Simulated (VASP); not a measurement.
# Y4F3 (Pm-3m) in VASP: single point with PBE

Aim: the single point of Y4F3 with PBE.

Everything below comes from runs of VASP 6.6.1. Logs are shortened: lines on timing, memory, paths and dates and some standing lists are left out, and cuts for length are marked.

**1. The cell of the first run**

The structure is cubic, space group Pm-3m (No. 221). Conventional cell: a = 5.113 Å, b = 5.113 Å, c = 5.113 Å, α = 90.00°, β = 90.00°, γ = 90.00°. Within 3.4 Å of Y (site symmetry m-3m) lie 6 F at 2.56 Å. Y (site symmetry 4/mmm) has 4 F at 2.56 Å within 3.4 Å. Within 3.4 Å of F (site symmetry 4/mmm) lie 6 Y at 2.56 Å.

**2. Single point, PBE (atoms taken out)**

INCAR

```
SYSTEM = Y4F3
ALGO = Normal
EDIFF = 1E-6
ENCUT = 600
GGA = PE
GGA_COMPAT = .False.
ISIF = 2
ISMEAR = 0
LASPH = .True.
LCHARG = .False.
LREAL = .False.
LWAVE = .False.
NBANDS = 42
NELM = 120
PREC = Accurate
SIGMA = 0.2
```

KPOINTS

```
k-points
0
Gamma
  3 3 3
  0 0 0
```

POSCAR

```
Y4F3
1.0
    5.1132528530      0.0000000000      0.0000000000
    0.0000000000      5.1132528530      0.0000000000
    0.0000000000      0.0000000000      5.1132528530
Y F
4 3
Direct
    0.0000000000      0.0000000000      0.0000000000
    0.5000000000      0.0000000000      0.5000000000
    0.5000000000      0.5000000000      0.0000000000
    0.0000000000      0.5000000000      0.5000000000
    0.5000000000      0.0000000000      0.0000000000
    0.0000000000      0.5000000000      0.0000000000
    0.0000000000      0.0000000000      0.5000000000
```

Potentials or basis: VASP PAW PBE potentials, release 64 (Y_sv, F).

Launch:

```
$ cat potpaw_PBE.64/Y_sv/POTCAR potpaw_PBE.64/F/POTCAR > POTCAR
$ mpirun -np 1 vasp_std > vasp.out
```

OUTCAR:

```text
SYSTEM = Y4F3
   EDIFF = 1E-6
   ENCUT = 600
   GGA = PE
   ISIF = 2
   ISMEAR = 0
   LASPH = .True.
   LREAL = .False.
   NELM = 120
   PREC = Accurate

 ion  position               nearest neighbor table
   1  0.000  0.000  0.000-   5 2.56   6 2.56   7 2.56   7 2.56   6 2.56   5 2.56   2 3.62   4 3.62
                             2 3.62   3 3.62   4 3.62   3 3.62   4 3.62   2 3.62   3 3.62   4 3.62
   2  0.500  0.000  0.500-   5 2.56   7 2.56   5 2.56   7 2.56   3 3.62   1 3.62   3 3.62   4 3.62
                             3 3.62   4 3.62   3 3.62   1 3.62   4 3.62   1 3.62   1 3.62   4 3.62
   3  0.500  0.500  0.000-   5 2.56   6 2.56   5 2.56   6 2.56   2 3.62   2 3.62   4 3.62   1 3.62
                             2 3.62   4 3.62   2 3.62   1 3.62   4 3.62   1 3.62   4 3.62   1 3.62
   4  0.000  0.500  0.500-   6 2.56   7 2.56   6 2.56   7 2.56   2 3.62   1 3.62   3 3.62   3 3.62
                             1 3.62   2 3.62   1 3.62   1 3.62   2 3.62   3 3.62   3 3.62   2 3.62
   5  0.500  0.000  0.000-   1 2.56   2 2.56   3 2.56   2 2.56   3 2.56   1 2.56
   6  0.000  0.500  0.000-   1 2.56   3 2.56   4 2.56   4 2.56   1 2.56   3 2.56
   7  0.000  0.000  0.500-   1 2.56   2 2.56   4 2.56   1 2.56   4 2.56   2 2.56

  LATTYP: Found a simple cubic cell.
 ALAT       =     5.1132528530

  Lattice vectors:

 A1 = (   5.1132528530,   0.0000000000,   0.0000000000)
 A2 = (   0.0000000000,   5.1132528530,   0.0000000000)
 A3 = (   0.0000000000,   0.0000000000,   5.1132528530)

Analysis of symmetry for initial positions (statically):
=====================================================================
 Subroutine PRICEL returns:
 Original cell was already a primitive cell.

 Routine SETGRP: Setting up the symmetry group for a
 simple cubic supercell.

 Subroutine GETGRP returns: Found 48 space group operations
 (whereof 48 operations were pure point group operations)
 out of a pool of 48 trial point group operations.

The static configuration has the point symmetry O_h .

Analysis of symmetry for dynamics (positions and initial velocities):
=====================================================================
 Subroutine PRICEL returns:
 Original cell was already a primitive cell.

 Routine SETGRP: Setting up the symmetry group for a
 simple cubic supercell.

 Subroutine GETGRP returns: Found 48 space group operations
 (whereof 48 operations were pure point group operations)
 out of a pool of 48 trial point group operations.

The dynamic configuration has the point symmetry O_h .

 Subroutine INISYM returns: Found 48 space group operations
 (whereof 48 operations are pure point group operations),
 and found     1 'primitive' translations

[... 90 lines left out ...]
   ISYM   =      2    0-nonsym 1-usesym 2-fastsym
   POTIM  = 0.5000    time-step for ionic-motion
   TEBEG  =    0.0;   TEEND  =   0.0 temperature during run
   PSTRESS=    0.0 pullay stress
   NELECT =      65.0000    total number of electrons
   NUPDOWN=      -1.0000    fix difference up-down
   EMIN   =  10.00;   EMAX   =-10.00  energy-range for DOS
   EFERMI =   0.00;   METHOD = LEGACY
   ISMEAR =     0;   SIGMA  =   0.20  broadening in eV -4-tet -1-fermi 0-gaus
   EFERMI_NEDOS =   21; number of points for ismear=-14 and -15
   IALGO  =     38    algorithm
   IMIX   =      4    mixing-type and parameters
     AMIX     =   0.40;   BMIX     =  1.00
     AMIX_MAG =   1.60;   BMIX_MAG =  1.00
  volume/ion in A,a.u.               =      19.10       128.88
  Fermi-wavevector in a.u.,A,eV,Ry     =   1.287307  2.432657 22.547009  1.657158
  Thomas-Fermi vector in A             =   2.419329
   LORBIT       =      0    0 simple, 1 ext, 2 COOP (PROOUT), +10 PAW based schemes
   GGA     = PE    functional components
   LHFCALC =     F    Hartree Fock is set to
   AEXX    =    0.0000 exact exchange contribution
   IVDW    =     0    specifies the selected vdW correction
   LEPSILON=     F    determine dielectric tensor
   LRPA    =     F    only Hartree local field effects (RPA)
 non-spin polarized calculation
 Gauss-broadening in eV      SIGMA  =   0.20
  energy-cutoff  :      600.00
  volume of cell :      133.69
 maximum number of plane-waves:      4492
 NGX is ok and might be reduce to    42

 number of electron      64.9999952 magnetization

 Free energy of the ion-electron system (eV)
  ---------------------------------------------------
  ext. energy  EPLUGINS =         0.00000000
  ---------------------------------------------------
  free energy    TOTEN  =       -43.79218859 eV

  energy without entropy =      -43.63871880  energy(sigma->0) =      -43.71545370

 E-fermi :   4.8820     XC(G=0): -10.2698

 val. band max:        4.7629010565   @ k =   0.3333   0.3333   0.3333
 cond. band min:       4.9522649846   @ k =   0.3333   0.3333   0.0000
 fundamental gap:      0.1893639282
 Fermi energy:         4.8820050878

 k-point     1 :       0.0000    0.0000    0.0000
  band No.  band energies     occupation
      1     -38.5989      2.00000
      2     -38.2386      2.00000
      3     -38.1806      2.00000
      4     -38.1806      2.00000
      5     -21.6051      2.00000
      6     -21.5896      2.00000
[... 169 lines left out ...]
     41       7.6274      0.00000
     42       7.6581      0.00000

------------------------ aborting loop because EDIFF is reached ----------------------------------------

  FORCE on cell =-STRESS in cart. coord.  units (eV):
  Direction    XX          YY          ZZ          XY          YZ          ZX
  --------------------------------------------------------------------------------------
  -------------------------------------------------------------------------------------
  Total        0.1101491      0.1101491      0.1101491      0.0000000      0.0000000     -0.0000000
  in kB        1.3200779      1.3200779      1.3200779      0.0000000      0.0000000     -0.0000000
  external PRESSURE =       1.3200779 kB  Pullay stress =       0.0000000 kB

 VOLUME and BASIS-vectors are now :
 -----------------------------------------------------------------------------
  energy-cutoff  :      600.00
  volume of cell :      133.69
      direct lattice vectors                 reciprocal lattice vectors
     5.113252853  0.000000000  0.000000000     0.195570223  0.000000000  0.000000000
     0.000000000  5.113252853  0.000000000     0.000000000  0.195570223  0.000000000
     0.000000000  0.000000000  5.113252853     0.000000000  0.000000000  0.195570223

 POSITION                                       TOTAL-FORCE (eV/Angst)
 -----------------------------------------------------------------------------------
      0.00000      0.00000      0.00000         0.000000      0.000000      0.000000
      2.55663      0.00000      2.55663         0.000000      0.000000      0.000000
      2.55663      2.55663      0.00000         0.000000      0.000000      0.000000
      0.00000      2.55663      2.55663         0.000000      0.000000      0.000000
      2.55663      0.00000      0.00000         0.000000      0.000000      0.000000
      0.00000      2.55663      0.00000         0.000000      0.000000      0.000000
      0.00000      0.00000      2.55663         0.000000      0.000000      0.000000
 -----------------------------------------------------------------------------------
    total drift:                                0.000000      0.000000     -0.000000

  FREE ENERGIE OF THE ION-ELECTRON SYSTEM (eV)
  ---------------------------------------------------
  free  energy   TOTEN  =       -43.7921885938 eV

  energy  without entropy=      -43.6387188029  energy(sigma->0) =      -43.71545370
```

OSZICAR:

```text
N       E                     dE             d eps       ncg     rms          rms(c)
DAV:   1     0.484799574715E+03    0.48480E+03   -0.37279E+04   336   0.172E+03
DAV:   2    -0.851482169902E+01   -0.49331E+03   -0.48153E+03   408   0.411E+02
DAV:   3    -0.435502022222E+02   -0.35035E+02   -0.34188E+02   462   0.892E+01
DAV:   4    -0.466902248791E+02   -0.31400E+01   -0.31205E+01   560   0.189E+01
DAV:   5    -0.467455353601E+02   -0.55310E-01   -0.55280E-01   448   0.258E+00    0.406E+01
DAV:   6    -0.439326328027E+02    0.28129E+01   -0.11457E+01   384   0.161E+01    0.274E+01
DAV:   7    -0.437947476632E+02    0.13789E+00   -0.20262E+00   428   0.625E+00    0.926E+00
DAV:   8    -0.437970580566E+02   -0.23104E-02   -0.20972E-01   456   0.200E+00    0.222E+00
DAV:   9    -0.437943153621E+02    0.27427E-02   -0.50502E-02   454   0.114E+00    0.128E+00
DAV:  10    -0.437921688615E+02    0.21465E-02   -0.13702E-02   414   0.589E-01    0.252E-01
DAV:  11    -0.437922344151E+02   -0.65554E-04   -0.15884E-03   496   0.199E-01    0.108E-01
DAV:  12    -0.437921884971E+02    0.45918E-04   -0.15877E-04   416   0.652E-02    0.246E-02
DAV:  13    -0.437921890645E+02   -0.56742E-06   -0.14471E-05   460   0.171E-02    0.980E-03
DAV:  14    -0.437921885938E+02    0.47070E-06   -0.14152E-06   298   0.622E-03
   1 F= -.43792189E+02 E0= -.43715454E+02  d E =-.153470E+00
```

Wall time 58 s (1 thread of Intel Xeon 8481C, shared host); peak memory 0.26 GiB.

What came out:

```
Free energy            : -43.7922 eV
Pressure               : 0.1 GPa
Band gap on the k mesh : zero (an odd number of electrons rules out a gap without spin polarisation)
```

Caveat: the k points lie up to 0.41 Å⁻¹ apart, too coarse for converged energies and pressures of a metal; the cell differs from its parent crystal (atoms taken out); an odd number of electrons without spin polarisation forces a metal; a magnetic or distorted state may lie lower.

The gap in the log of VASP goes by the Fermi energy; the results here count the filled bands.